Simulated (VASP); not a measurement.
A run of VASP 6.6.1:

The input POSCAR:

```
ZnGa3
1.0
    8.1417240000      0.0000000000      0.0000000000
    0.0000000000      4.0708620000      0.0000000000
    0.0000000000      0.0000000000      4.0708620000
Zn Ga
2 6
Direct
    0.0049699548      0.0065897591      0.0007295752
    0.4987157511     -0.0054838508      0.0016903054
   -0.0008256237      0.4989606624      0.4982608106
    0.2501414934     -0.0009592563      0.4990751345
    0.2513011986      0.5019293211      0.0006227182
    0.5008130956      0.5016097328      0.4929088729
    0.7519443057     -0.0032845623      0.5028984033
    0.7484187624      0.5027687011     -0.0031040109
```

The input INCAR.step1:

```
  PREC = Accurate
  ENCUT = 440
  ISMEAR = 1
  SIGMA = 0.15
  LREAL = F
  LASPH = T
  NELM = 120
  NBANDS = 61
  GGA = PE
  ALGO = Normal
  EDIFF = 1E-5
  LWAVE = T
  LCHARG = F
  GGA_COMPAT = F
```

File INCAR.step2:

```
  PREC = Accurate
  ENCUT = 440
  EDIFF = 1E-6
  ISMEAR = 1
  SIGMA = 0.15
  LREAL = F
  LASPH = T
  NELM = 120
  ALGO = Normal
  ISIF = 2
  LWAVE = F
  LCHARG = F
  METAGGA = R2SCAN
  LMIXTAU = T
  NBANDS = 61
  ISTART = 1
  GGA_COMPAT = F
```

Contents of KPOINTS:

```
regular mesh
0
Gamma
  1 2 2
```

Potentials or basis: VASP PAW PBE potentials, release 64 (Zn, Ga_d).

Command:

```console
$ cat potpaw_PBE.64/Zn/POTCAR potpaw_PBE.64/Ga_d/POTCAR > POTCAR
$ cp INCAR.step1 INCAR
$ mpirun -np 1 vasp_std > vasp.out
$ cp INCAR.step2 INCAR
$ mpirun -np 1 vasp_std > vasp.out
```

Hardware: 1 thread of Intel(R) Xeon(R) 6975P-C (Granite Rapids), with other jobs on the host.

Question: Estimate the wall time of this run.

Answer: Run time: 57 s on 1 thread of Intel(R) Xeon(R) 6975P-C (Granite Rapids), with other jobs on the host, peak memory 0.22 GiB. Counts: k points 4.
